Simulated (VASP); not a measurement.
# TePt (P6_3/mmc) in VASP: further runs

TePt is run at these levels: LDA; tasks: single point.

All numbers are computed with VASP 6.6.1; they aren't measurements. Logs are shortened: lines on timing, memory, paths and dates and some standing lists are left out, and cuts for length are marked.

### 1 The cell of the first run

It takes space group P6_3/mmc (No. 194, hexagonal). Conventional cell: a = 4.083 Å, b = 4.083 Å, c = 5.353 Å, α = 90.00°, β = 90.00°, γ = 120.00°. Te (site symmetry -6m2) has 6 Pt at 2.71 Å and 6 Te at 3.57 Å within 3.6 Å. Pt (site symmetry -3m) has 2 Pt at 2.68 Å and 6 Te at 2.71 Å within 3.5 Å.

### 2 Single point, LDA, collinear spin (19.32 Å³/atom)

Contents of INCAR:

```
SYSTEM = TePt
  ALGO = Normal
  EDIFF = 1E-7
  ENCUT = 520
  ISIF = 2
  ISMEAR = 0
  ISPIN = 2
  LASPH = .True.
  LCHARG = .False.
  LMAXMIX = 4
  LORBIT = 11
  LREAL = .False.
  LWAVE = .False.
  MAGMOM = 0 0 0.312 0.312
  NBANDS = 28
  NELM = 150
  NUPDOWN = 0.625
  PREC = Accurate
  SIGMA = 0.15
```

Contents of KPOINTS:

```
k-points
0
Gamma
  12 12 8
  0 0 0
```

Contents of POSCAR:

```
TePt
1.0
    4.0832422724      0.0000000000      0.0000000000
   -2.0416211362      3.5361915377      0.0000000000
    0.0000000000      0.0000000000      5.3532323131
Te Pt
2 2
Direct
    0.3333333333      0.6666666667      0.2500000000
    0.6666666667      0.3333333333      0.7500000000
    0.0000000000      0.0000000000      0.0000000000
    0.0000000000      0.0000000000      0.5000000000
```

Potentials or basis: VASP PAW LDA potentials, release 64 (Te, Pt).

Run with:

```
> cat potpaw_LDA.64/Te/POTCAR potpaw_LDA.64/Pt/POTCAR > POTCAR
> mpirun -np 1 vasp_std > vasp.out
```

OUTCAR:

```text
SYSTEM = TePt
   EDIFF = 1E-7
   ENCUT = 520
   ISIF = 2
   ISMEAR = 0
   ISPIN = 2
   LASPH = .True.
   LORBIT = 11
   LREAL = .False.
   NELM = 150
   NUPDOWN = 0.625
   PREC = Accurate

 ion  position               nearest neighbor table
   1  0.333  0.667  0.250-   3 2.71   4 2.71   3 2.71   4 2.71   3 2.71   4 2.71   2 3.57   2 3.57
                             2 3.57   2 3.57   2 3.57   2 3.57
   2  0.667  0.333  0.750-   3 2.71   4 2.71   3 2.71   4 2.71   3 2.71   4 2.71   1 3.57   1 3.57
                             1 3.57   1 3.57   1 3.57   1 3.57
   3  0.000  0.000  0.000-   4 2.68   4 2.68   1 2.71   2 2.71   1 2.71   2 2.71   2 2.71   1 2.71

   4  0.000  0.000  0.500-   3 2.68   3 2.68   1 2.71   2 2.71   1 2.71   2 2.71   2 2.71   1 2.71

  LATTYP: Found a hexagonal cell.
 ALAT       =     4.0832422724
 C/A-ratio  =     1.3110249052

  Lattice vectors:

 A1 = (   4.0832422724,   0.0000000000,   0.0000000000)
 A2 = (  -2.0416211362,   3.5361915377,   0.0000000000)
 A3 = (   0.0000000000,   0.0000000000,   5.3532323131)

Analysis of symmetry for initial positions (statically):
=====================================================================
 Subroutine PRICEL returns:
 Original cell was already a primitive cell.

 Routine SETGRP: Setting up the symmetry group for a
 hexagonal supercell.

 Subroutine GETGRP returns: Found 24 space group operations
 (whereof 12 operations were pure point group operations)
 out of a pool of 24 trial point group operations.

The static configuration has the point symmetry D_3d.
 The point group associated with its full space group is D_6h.

Analysis of symmetry for dynamics (positions and initial velocities):
=====================================================================
 Subroutine PRICEL returns:
 Original cell was already a primitive cell.

 Routine SETGRP: Setting up the symmetry group for a
 hexagonal supercell.

 Subroutine GETGRP returns: Found 24 space group operations
 (whereof 12 operations were pure point group operations)
 out of a pool of 24 trial point group operations.

The dynamic configuration has the point symmetry D_3d.
 The point group associated with its full space group is D_6h.

Analysis of structural, dynamic, and magnetic symmetry:
=====================================================================
 Subroutine PRICEL returns:
 Original cell was already a primitive cell.

 Routine SETGRP: Setting up the symmetry group for a
 hexagonal supercell.

 Subroutine GETGRP returns: Found 24 space group operations
 (whereof 12 operations were pure point group operations)
 out of a pool of 24 trial point group operations.

The overall configuration has the point symmetry D_3d.
 The point group associated with its full space group is D_6h.

 Subroutine INISYM returns: Found 24 space group operations
 (whereof 12 operations are pure point group operations),
 and found     1 'primitive' translations

----------------------------------------------------------------------------------------

                                     Primitive cell

  volume of cell :      77.2960

  direct lattice vectors                    reciprocal lattice vectors
     4.083242272  0.000000000  0.000000000     0.244903421  0.141395056  0.000000000
    -2.041621136  3.536191538  0.000000000     0.000000000  0.282790112  0.000000000
     0.000000000  0.000000000  5.353232313     0.000000000  0.000000000  0.186803027

  length of vectors
     4.083242272  4.083242272  5.353232313     0.282790112  0.282790112  0.186803027

  position of ions in fractional coordinates (direct lattice)
     0.333333333  0.666666667  0.250000000
     0.666666667  0.333333333  0.750000000
     0.000000000  0.000000000  0.000000000
     0.000000000  0.000000000  0.500000000

  ion indices of the primitive-cell ions
   primitive index   ion index
                 1           1
                 2           2
                 3           3
                 4           4

----------------------------------------------------------------------------------------

 KPOINTS: k-points

Automatic generation of k-mesh.
 Grid dimensions read from file:
 generate k-points for:   12   12    8

 Generating k-lattice:

  Cartesian coordinates                     Fractional coordinates (reciprocal lattice)
     0.020408618  0.011782921  0.000000000     0.083333333 -0.000000000  0.000000000
     0.000000000  0.023565843  0.000000000     0.000000000  0.083333333  0.000000000
     0.000000000  0.000000000  0.023350378     0.000000000  0.000000000  0.125000000

  Length of vectors
     0.023565843  0.023565843  0.023350378

  Shift w.r.t. Gamma in fractional coordinates (k-lattice)
     0.000000000  0.000000000  0.000000000

 Subroutine IBZKPT returns following result:
 ===========================================

 Found     95 irreducible k-points:

 Following reciprocal coordinates:
            Coordinates               Weight
  0.000000  0.000000  0.000000      1.000000
  0.083333  0.000000  0.000000      6.000000
  0.166667  0.000000  0.000000      6.000000
  0.250000 -0.000000  0.000000      6.000000
  0.333333 -0.000000  0.000000      6.000000
  0.416667 -0.000000  0.000000      6.000000
[... 16 lines left out ...]
  0.250000 -0.000000  0.125000     12.000000
  0.333333 -0.000000  0.125000     12.000000
 [... further k-points ...]
   k-points           NKPTS =     95   k-points in BZ     NKDIM =     95   number of bands    NBANDS=     28
   number of dos      NEDOS =    301   number of ions     NIONS =      4
   total plane-waves  NPLWV =  36000
   dimension x,y,z NGX =    30 NGY =   30 NGZ =   40
   dimension x,y,z NGXF=    60 NGYF=   60 NGZF=   80
   ions per type =               2   2
   NGX,Y,Z   is equivalent  to a cutoff of  12.21, 12.21, 12.42 a.u.
   NGXF,Y,Z  is equivalent  to a cutoff of  24.43, 24.43, 24.84 a.u.
 SYSTEM =  TePt
   PREC   = accura    normal or accurate (medium, high low for compatibility)
   ISTART =      0    job   : 0-new  1-cont  2-samecut
   ICHARG =      2    charge: 1-file 2-atom 10-const
   ISPIN  =      2    spin polarized calculation?
   LNONCOLLINEAR =      F non collinear calculations
   LSORBIT =      F    spin-orbit coupling
   LASPH  =      T    aspherical Exc in radial PAW
   ENCUT  =  520.0 eV  38.22 Ry    6.18 a.u.   7.59  7.59  9.95*2*pi/ulx,y,z
   NELM   =    150;   NELMIN=  2; NELMDL= -5     # of ELM steps
   EDIFF  = 0.1E-06   stopping-criterion for ELM
   LREAL  =      F    real-space projection
   EDIFFG = 0.1E-05   stopping-criterion for IOM
   NSW    =      0    number of steps for IOM
   IBRION =     -1    ionic relax: 0-MD 1-quasi-New 2-CG
   NFREE  =      0    steps in history (QN), initial steepest desc. (CG)
   ISIF   =      2    stress and relaxation
   ISYM   =      2    0-nonsym 1-usesym 2-fastsym
   POTIM  = 0.5000    time-step for ionic-motion
   TEBEG  =    0.0;   TEEND  =   0.0 temperature during run
   PSTRESS=    0.0 pullay stress
   NELECT =      32.0000    total number of electrons
   NUPDOWN=       0.6250    fix difference up-down
   EMIN   =  10.00;   EMAX   =-10.00  energy-range for DOS
   EFERMI =   0.00;   METHOD = LEGACY
   ISMEAR =     0;   SIGMA  =   0.15  broadening in eV -4-tet -1-fermi 0-gaus
   EFERMI_NEDOS =   21; number of points for ismear=-14 and -15
   IALGO  =     38    algorithm
   IMIX   =      4    mixing-type and parameters
     AMIX     =   0.40;   BMIX     =  1.00
     AMIX_MAG =   1.60;   BMIX_MAG =  1.00
  volume/ion in A,a.u.               =      19.32       130.40
  Fermi-wavevector in a.u.,A,eV,Ry     =   1.220129  2.305710 20.255201  1.488715
  Thomas-Fermi vector in A             =   2.355357
   LORBIT       =     11    0 simple, 1 ext, 2 COOP (PROOUT), +10 PAW based schemes
   GGA     = CA    functional components
   LHFCALC =     F    Hartree Fock is set to
   AEXX    =    0.0000 exact exchange contribution
   IVDW    =     0    specifies the selected vdW correction
   LEPSILON=     F    determine dielectric tensor
   LRPA    =     F    only Hartree local field effects (RPA)
 spin polarized calculation
 Gauss-broadening in eV      SIGMA  =   0.15
  energy-cutoff  :      520.00
  volume of cell :       77.30
 maximum number of plane-waves:      2105
   NGX = 15   NGY = 15   NGZ = 19

 number of electron      32.0000003 magnetization       0.6250000

 Free energy of the ion-electron system (eV)
  ---------------------------------------------------
  ext. energy  EPLUGINS =         0.00000000
  ---------------------------------------------------
  free energy    TOTEN  =       -23.11473471 eV

  energy without entropy =      -23.09241297  energy(sigma->0) =      -23.10357384

 E-fermi :  11.0615     XC(G=0): -11.9389

 val. band max:       11.6053977789   @ k =   0.1667   0.0833   0.2500
 cond. band min:      11.0615628009   @ k =   0.0000   0.0000   0.1250
 fundamental gap:     -0.5438349780
 Fermi energy:        11.6081551016

 spin component 1

 k-point     1 :       0.0000    0.0000    0.0000
  band No.  band energies     occupation
      1      -3.7860      1.00000
      2      -0.4221      1.00000
      3       3.1160      1.00000
      4       4.2094      1.00000
      5       4.2094      1.00000
      6       4.7594      1.00000
[... 733 lines left out ...]
     27      22.3482      0.00000
     28      22.5324      0.00000

 [... further k-points ...]

 spin component 2

 k-point     1 :       0.0000    0.0000    0.0000
  band No.  band energies     occupation
      1      -3.7062      1.00000
      2      -0.3389      1.00000
      3       3.1967      1.00000
      4       4.2961      1.00000
      5       4.2961      1.00000
      6       4.8482      1.00000
[... 733 lines left out ...]
     27      22.4152      0.00000
     28      22.6071      0.00000

 [... further k-points ...]

------------------------ aborting loop because EDIFF is reached ----------------------------------------

  FORCE on cell =-STRESS in cart. coord.  units (eV):
  Direction    XX          YY          ZZ          XY          YZ          ZX
  --------------------------------------------------------------------------------------
  -------------------------------------------------------------------------------------
  Total        7.3649349      7.3649349      7.8605201      0.0000000      0.0000000     -0.0000000
  in kB      152.6590214    152.6590214    162.9314203      0.0000000      0.0000000     -0.0000000
  external PRESSURE =     156.0831544 kB  Pullay stress =       0.0000000 kB

 VOLUME and BASIS-vectors are now :
 -----------------------------------------------------------------------------
  energy-cutoff  :      520.00
  volume of cell :       77.30
      direct lattice vectors                 reciprocal lattice vectors
     4.083242272  0.000000000  0.000000000     0.244903421  0.141395056  0.000000000
    -2.041621136  3.536191538  0.000000000     0.000000000  0.282790112  0.000000000
     0.000000000  0.000000000  5.353232313     0.000000000  0.000000000  0.186803027

 POSITION                                       TOTAL-FORCE (eV/Angst)
 -----------------------------------------------------------------------------------
     -0.00000      2.35746      1.33831        -0.000000      0.000000      0.000000
      2.04162      1.17873      4.01492         0.000000     -0.000000      0.000000
      0.00000      0.00000      0.00000        -0.000000      0.000000      0.000000
      0.00000      0.00000      2.67662        -0.000000      0.000000      0.000000
 -----------------------------------------------------------------------------------
    total drift:                               -0.000000      0.000000     -0.000000

  FREE ENERGIE OF THE ION-ELECTRON SYSTEM (eV)
  ---------------------------------------------------
  free  energy   TOTEN  =       -23.1147347086 eV

  energy  without entropy=      -23.0924129748  energy(sigma->0) =      -23.10357384

 total charge

# of ion       s       p       d       tot
------------------------------------------
    1        1.416   1.849   0.136   3.401
    2        1.416   1.849   0.136   3.401
    3        0.676   0.625   8.300   9.601
    4        0.676   0.625   8.300   9.601
--------------------------------------------------
tot          4.185   4.948  16.872  26.005

 magnetization (x)

# of ion       s       p       d       tot
------------------------------------------
    1        0.018   0.071   0.005   0.094
    2        0.018   0.071   0.005   0.094
    3        0.008   0.022   0.126   0.156
    4        0.008   0.022   0.126   0.156
--------------------------------------------------
tot          0.052   0.187   0.262   0.501
```

Run time: 5.4 min. Hardware: 1 thread of Intel Xeon 8481C, shared host; peak memory 0.39 GiB.

What came out:

```yaml
Free_energy: -23.1147 eV
Pressure: 15.6 GPa
Net_moment: 0.62 μB per cell
Site_moments: Te +0.09; Pt +0.16 μB
Valence_electrons_inside_the_program's_atomic_spheres: Te 3.40; Pt 9.60
```

Stress tensor (GPa, compression positive):
```
15.27  0.00  0.00
 0.00 15.27  0.00
 0.00  0.00 16.29
```

Caveat: the cell stands under pressure; spin-orbit coupling is left out, which moves the levels of the heavy elements; the total moment is fixed, so each spin has its own Fermi level and the state may be an excited one.

(Part 1 of 2 ends here.)
